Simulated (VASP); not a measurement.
# SnH2 (Fm-3m) in VASP: a series of runs

Runs on SnH2. Level: PBE. Tasks: single point.

Everything below comes from runs of VASP 6.6.1. Logs are shortened: lines on timing, memory, paths and dates and some standing lists are left out, and cuts for length are marked.

### Step 1. The cell of the first run

It takes space group Fm-3m (No. 225, cubic). Conventional cell: a = 5.309 Å, b = 5.309 Å, c = 5.309 Å, α = 90.00°, β = 90.00°, γ = 90.00°. Within 3.0 Å of Sn (site symmetry m-3m) lie 8 H at 2.30 Å. H (site symmetry -43m) has 4 Sn at 2.30 Å and 6 H at 2.65 Å within 3.0 Å.

### Step 2. Single point, PBE

Contents of INCAR:

```
SYSTEM = SnH2
ALGO     = Normal         ! electronic algorithm
EDIFF    = 1E-6           ! SCF threshold, eV
ENCUT    = 500            ! plane-wave cutoff, eV
GGA      = PE             ! functional
GGA_COMPAT= .False.      
ISIF     = 2              ! what is computed and relaxed
ISMEAR   = 1              ! smearing method
LASPH    = .True.         ! aspherical terms in the spheres
LCHARG   = .False.        ! write CHGCAR
LREAL    = .False.        ! projectors in reciprocal space
LWAVE    = .False.        ! write WAVECAR
NBANDS   = 15             ! bands
NELM     = 120            ! most SCF steps
PREC     = Accurate       ! precision mode
SIGMA    = 0.5            ! smearing width, eV
```

Contents of KPOINTS:

```
k-points
0
Gamma
  6 6 6
  0 0 0
```

Contents of POSCAR:

```
SnH2
1.0
    0.0000000000      2.6545080109      2.6545080109
    2.6545080109      0.0000000000      2.6545080109
    2.6545080109      2.6545080109      0.0000000000
Sn H
1 2
Direct
    0.0000000000      0.0000000000      0.0000000000
    0.2500000000      0.2500000000      0.2500000000
    0.7500000000      0.7500000000      0.7500000000
```

Potentials or basis: VASP PAW PBE potentials, release 64 (Sn_d, H).

Launch:

```bash
> cat potpaw_PBE.64/Sn_d/POTCAR potpaw_PBE.64/H/POTCAR > POTCAR
> mpirun -np 1 vasp_std > vasp.out
```

OUTCAR:

```text
SYSTEM = SnH2
   EDIFF = 1E-6
   ENCUT = 500
   GGA = PE
   ISIF = 2
   ISMEAR = 1
   LASPH = .True.
   LREAL = .False.
   NELM = 120
   PREC = Accurate

 ion  position               nearest neighbor table
   1  0.000  0.000  0.000-   3 2.30   3 2.30   3 2.30   2 2.30   3 2.30   2 2.30   2 2.30   2 2.30

   2  0.250  0.250  0.250-   1 2.30   1 2.30   1 2.30   1 2.30
   3  0.750  0.750  0.750-   1 2.30   1 2.30   1 2.30   1 2.30

  LATTYP: Found a face centered cubic cell.
 ALAT       =     5.3090160218

  Lattice vectors:

 A1 = (   0.0000000000,   2.6545080109,   2.6545080109)
 A2 = (   2.6545080109,   0.0000000000,   2.6545080109)
 A3 = (   2.6545080109,   2.6545080109,   0.0000000000)

Analysis of symmetry for initial positions (statically):
=====================================================================
 Subroutine PRICEL returns:
 Original cell was already a primitive cell.

 Routine SETGRP: Setting up the symmetry group for a
 face centered cubic supercell.

 Subroutine GETGRP returns: Found 48 space group operations
 (whereof 48 operations were pure point group operations)
 out of a pool of 48 trial point group operations.

The static configuration has the point symmetry O_h .

Analysis of symmetry for dynamics (positions and initial velocities):
=====================================================================
 Subroutine PRICEL returns:
 Original cell was already a primitive cell.

 Routine SETGRP: Setting up the symmetry group for a
 face centered cubic supercell.

 Subroutine GETGRP returns: Found 48 space group operations
 (whereof 48 operations were pure point group operations)
 out of a pool of 48 trial point group operations.

The dynamic configuration has the point symmetry O_h .

 Subroutine INISYM returns: Found 48 space group operations
 (whereof 48 operations are pure point group operations),
 and found     1 'primitive' translations

----------------------------------------------------------------------------------------

                                     Primitive cell

  volume of cell :      37.4095

  direct lattice vectors                    reciprocal lattice vectors
     0.000000000  2.654508011  2.654508011    -0.188358821  0.188358821  0.188358821
     2.654508011  0.000000000  2.654508011     0.188358821 -0.188358821  0.188358821
     2.654508011  2.654508011  0.000000000     0.188358821  0.188358821 -0.188358821

  length of vectors
     3.754041230  3.754041230  3.754041230     0.326247049  0.326247049  0.326247049

  position of ions in fractional coordinates (direct lattice)
     0.000000000  0.000000000  0.000000000
     0.250000000  0.250000000  0.250000000
     0.750000000  0.750000000  0.750000000

  ion indices of the primitive-cell ions
   primitive index   ion index
                 1           1
                 2           2
                 3           3

----------------------------------------------------------------------------------------

 KPOINTS: k-points

Automatic generation of k-mesh.
 Grid dimensions read from file:
 generate k-points for:    6    6    6

 Generating k-lattice:

  Cartesian coordinates                     Fractional coordinates (reciprocal lattice)
    -0.031393137  0.031393137  0.031393137     0.166666667  0.000000000  0.000000000
     0.031393137 -0.031393137  0.031393137     0.000000000  0.166666667  0.000000000
     0.031393137  0.031393137 -0.031393137     0.000000000  0.000000000  0.166666667

  Length of vectors
     0.054374508  0.054374508  0.054374508

  Shift w.r.t. Gamma in fractional coordinates (k-lattice)
     0.000000000  0.000000000  0.000000000

 Subroutine IBZKPT returns following result:
 ===========================================

 Found     16 irreducible k-points:

 Following reciprocal coordinates:
            Coordinates               Weight
  0.000000  0.000000  0.000000      1.000000
  0.166667  0.000000  0.000000      8.000000
  0.333333  0.000000  0.000000      8.000000
  0.500000  0.000000  0.000000      4.000000
  0.166667  0.166667  0.000000      6.000000
  0.333333  0.166667  0.000000     24.000000
[... 8 lines left out ...]
 -0.333333  0.333333  0.166667     24.000000
 -0.333333  0.500000  0.166667     12.000000
   k-points           NKPTS =     16   k-points in BZ     NKDIM =     16   number of bands    NBANDS=     15
   number of dos      NEDOS =    301   number of ions     NIONS =      3
   total plane-waves  NPLWV =  21952
   dimension x,y,z NGX =    28 NGY =   28 NGZ =   28
   dimension x,y,z NGXF=    56 NGYF=   56 NGZF=   56
   ions per type =               1   2
   NGX,Y,Z   is equivalent  to a cutoff of  12.40, 12.40, 12.40 a.u.
   NGXF,Y,Z  is equivalent  to a cutoff of  24.80, 24.80, 24.80 a.u.
 SYSTEM =  SnH2
   PREC   = accura    normal or accurate (medium, high low for compatibility)
   ISTART =      0    job   : 0-new  1-cont  2-samecut
   ICHARG =      2    charge: 1-file 2-atom 10-const
   ISPIN  =      1    spin polarized calculation?
   LNONCOLLINEAR =      F non collinear calculations
   LSORBIT =      F    spin-orbit coupling
   LASPH  =      T    aspherical Exc in radial PAW
   ENCUT  =  500.0 eV  36.75 Ry    6.06 a.u.   6.84  6.84  6.84*2*pi/ulx,y,z
   NELM   =    120;   NELMIN=  2; NELMDL= -5     # of ELM steps
   EDIFF  = 0.1E-05   stopping-criterion for ELM
   LREAL  =      F    real-space projection
   EDIFFG = 0.1E-04   stopping-criterion for IOM
   NSW    =      0    number of steps for IOM
   IBRION =     -1    ionic relax: 0-MD 1-quasi-New 2-CG
   NFREE  =      0    steps in history (QN), initial steepest desc. (CG)
   ISIF   =      2    stress and relaxation
   ISYM   =      2    0-nonsym 1-usesym 2-fastsym
   POTIM  = 0.5000    time-step for ionic-motion
   TEBEG  =    0.0;   TEEND  =   0.0 temperature during run
   PSTRESS=    0.0 pullay stress
   NELECT =      16.0000    total number of electrons
   NUPDOWN=      -1.0000    fix difference up-down
   EMIN   =  10.00;   EMAX   =-10.00  energy-range for DOS
   EFERMI =   0.00;   METHOD = LEGACY
   ISMEAR =     1;   SIGMA  =   0.50  broadening in eV -4-tet -1-fermi 0-gaus
   EFERMI_NEDOS =   21; number of points for ismear=-14 and -15
   IALGO  =     38    algorithm
   IMIX   =      4    mixing-type and parameters
     AMIX     =   0.40;   BMIX     =  1.00
     AMIX_MAG =   1.60;   BMIX_MAG =  1.00
  volume/ion in A,a.u.               =      12.47        84.15
  Fermi-wavevector in a.u.,A,eV,Ry     =   1.233448  2.330878 20.699816  1.521394
  Thomas-Fermi vector in A             =   2.368178
   LORBIT       =      0    0 simple, 1 ext, 2 COOP (PROOUT), +10 PAW based schemes
   GGA     = PE    functional components
   LHFCALC =     F    Hartree Fock is set to
   AEXX    =    0.0000 exact exchange contribution
   IVDW    =     0    specifies the selected vdW correction
   LEPSILON=     F    determine dielectric tensor
   LRPA    =     F    only Hartree local field effects (RPA)
 non-spin polarized calculation
 Methfessel and Paxton  Order N= 1 SIGMA  =   0.50
  energy-cutoff  :      500.00
  volume of cell :       37.41
 maximum number of plane-waves:       960
   NGX = 13   NGY = 13   NGZ = 13

 number of electron      15.9999996 magnetization

 Free energy of the ion-electron system (eV)
  ---------------------------------------------------
  ext. energy  EPLUGINS =         0.00000000
  ---------------------------------------------------
  free energy    TOTEN  =        -9.08312578 eV

  energy without entropy =       -9.09726262  energy(sigma->0) =       -9.08783806

 E-fermi :   6.1457     XC(G=0):  -9.7488

 val. band max:        6.0551197984   @ k =  -0.3333   0.3333   0.1667
 cond. band min:       6.5019611779   @ k =   0.5000   0.5000   0.0000
 fundamental gap:      0.4468413795
 Fermi energy:         6.1457390182

 k-point     1 :       0.0000    0.0000    0.0000
  band No.  band energies     occupation
      1     -15.7258      2.00000
      2     -15.7258      2.00000
      3     -15.7258      2.00000
      4     -15.6979      2.00000
      5     -15.6979      2.00000
      6      -5.5315      2.00000
      7       5.0769      2.01000
      8      10.6564     -0.00000
      9      10.6564     -0.00000
     10      10.6564     -0.00000
     11      11.2632     -0.00000
     12      14.0991     -0.00000
     13      14.0991     -0.00000
     14      14.0991     -0.00000
     15      17.0196      0.00000

 k-point     2 :       0.1667    0.0000    0.0000
  band No.  band energies     occupation
      1     -15.7282      2.00000
      2     -15.7193      2.00000
      3     -15.7193      2.00000
      4     -15.6958      2.00000
      5     -15.6958      2.00000
      6      -5.0952      2.00000
      7       4.3912      2.00001
      8       7.7071     -0.00009
      9      10.0770     -0.00000
     10      10.0770     -0.00000
     11      11.5754     -0.00000
     12      14.8797     -0.00000
     13      14.8797     -0.00000
     14      16.1567      0.00000
     15      16.9954      0.00000

 k-point     3 :       0.3333    0.0000    0.0000
  band No.  band energies     occupation
      1     -15.7338      2.00000
      2     -15.7198      2.00000
      3     -15.7198      2.00000
      4     -15.6781      2.00000
      5     -15.6781      2.00000
      6      -3.8050      2.00000
      7       1.6827      2.00000
      8       6.6894     -0.06395
      9       9.3501     -0.00000
     10       9.3501     -0.00000
     11      10.5318     -0.00000
     12      14.2733     -0.00000
     13      14.2733     -0.00000
     14      17.6578      0.00000
     15      18.7412      0.00000

 k-point     4 :       0.5000    0.0000    0.0000
  band No.  band energies     occupation
      1     -15.7371      2.00000
      2     -15.7227      2.00000
      3     -15.7227      2.00000
      4     -15.6665      2.00000
      5     -15.6665      2.00000
      6      -2.2826      2.00000
      7      -0.5809      2.00000
      8       6.6368     -0.04632
      9       9.0816     -0.00000
     10       9.0816     -0.00000
     11      10.0075     -0.00000
     12      13.7854     -0.00000
     13      13.7854     -0.00000
     14      19.4981      0.00000
     15      21.4030      0.00000
[... 163 lines left out ...]
 k-point    14 :       0.5000    0.3333    0.1667
  band No.  band energies     occupation
      1     -15.7406      2.00000
      2     -15.7186      2.00000
      3     -15.6999      2.00000
      4     -15.6764      2.00000
      5     -15.6751      2.00000
      6      -2.6706      2.00000
      7       2.1356      2.00000
      8       2.9175      2.00000
      9       6.7194     -0.06887
     10       9.5422     -0.00000
     11      11.8448     -0.00000
     12      13.7365     -0.00000
     13      18.0655      0.00000
     14      18.4290      0.00000
     15      20.5464      0.00000

 k-point    15 :      -0.3333    0.3333    0.1667
  band No.  band energies     occupation
      1     -15.7254      2.00000
      2     -15.7231      2.00000
      3     -15.6980      2.00000
      4     -15.6895      2.00000
      5     -15.6653      2.00000
      6      -1.1245      2.00000
      7       0.2448      2.00000
      8       2.4265      2.00000
      9       6.0551      1.30124
     10      10.6616     -0.00000
     11      10.9948     -0.00000
     12      15.2277     -0.00000
     13      16.6306      0.00000
     14      19.0372      0.00000
     15      19.8276      0.00000

 k-point    16 :      -0.3333    0.5000    0.1667
  band No.  band energies     occupation
      1     -15.7484      2.00000
      2     -15.7208      2.00000
      3     -15.6887      2.00000
      4     -15.6806      2.00000
      5     -15.6579      2.00000
      6      -0.1066      2.00000
      7       0.0572      2.00000
      8       1.6349      2.00000
      9       5.4232      2.06004
     10       9.2212     -0.00000
     11      12.6101     -0.00000
     12      13.4289     -0.00000
     13      18.0617      0.00000
     14      21.0337      0.00000
     15      22.0077      0.00000

------------------------ aborting loop because EDIFF is reached ----------------------------------------

  FORCE on cell =-STRESS in cart. coord.  units (eV):
  Direction    XX          YY          ZZ          XY          YZ          ZX
  --------------------------------------------------------------------------------------
  -------------------------------------------------------------------------------------
  Total        0.3552357      0.3552357      0.3552357     -0.0000000      0.0000000     -0.0000000
  in kB       15.2140598     15.2140598     15.2140598     -0.0000000      0.0000000     -0.0000000
  external PRESSURE =      15.2140598 kB  Pullay stress =       0.0000000 kB

 VOLUME and BASIS-vectors are now :
 -----------------------------------------------------------------------------
  energy-cutoff  :      500.00
  volume of cell :       37.41
      direct lattice vectors                 reciprocal lattice vectors
     0.000000000  2.654508011  2.654508011    -0.188358821  0.188358821  0.188358821
     2.654508011  0.000000000  2.654508011     0.188358821 -0.188358821  0.188358821
     2.654508011  2.654508011  0.000000000     0.188358821  0.188358821 -0.188358821

 POSITION                                       TOTAL-FORCE (eV/Angst)
 -----------------------------------------------------------------------------------
      0.00000      0.00000      0.00000         0.000000     -0.000000      0.000000
      1.32725      1.32725      1.32725         0.000000      0.000000      0.000000
      3.98176      3.98176      3.98176        -0.000000     -0.000000     -0.000000
 -----------------------------------------------------------------------------------
    total drift:                               -0.000000     -0.000000      0.000000

  FREE ENERGIE OF THE ION-ELECTRON SYSTEM (eV)
  ---------------------------------------------------
  free  energy   TOTEN  =        -9.0831257786 eV

  energy  without entropy=       -9.0972626156  energy(sigma->0) =       -9.08783806
```

It used 12 s of CPU time on 1 thread of Intel(R) Xeon(R) Processor (Emerald Rapids) (shared host).

What came out:

```yaml
Free_energy: -9.0831 eV
Pressure: 1.5 GPa
Band_gap_on_the_k_mesh: zero (bands 8 and 9 overlap by 5.23 eV)
```

Caveat: the structure was generated, so it needn't be the stable form of SnH2; spin-orbit coupling is left out, which moves the levels of the heavy elements.

[end of part 1 of 2]

The gap in the log of VASP goes by the Fermi energy; the results here count the filled bands.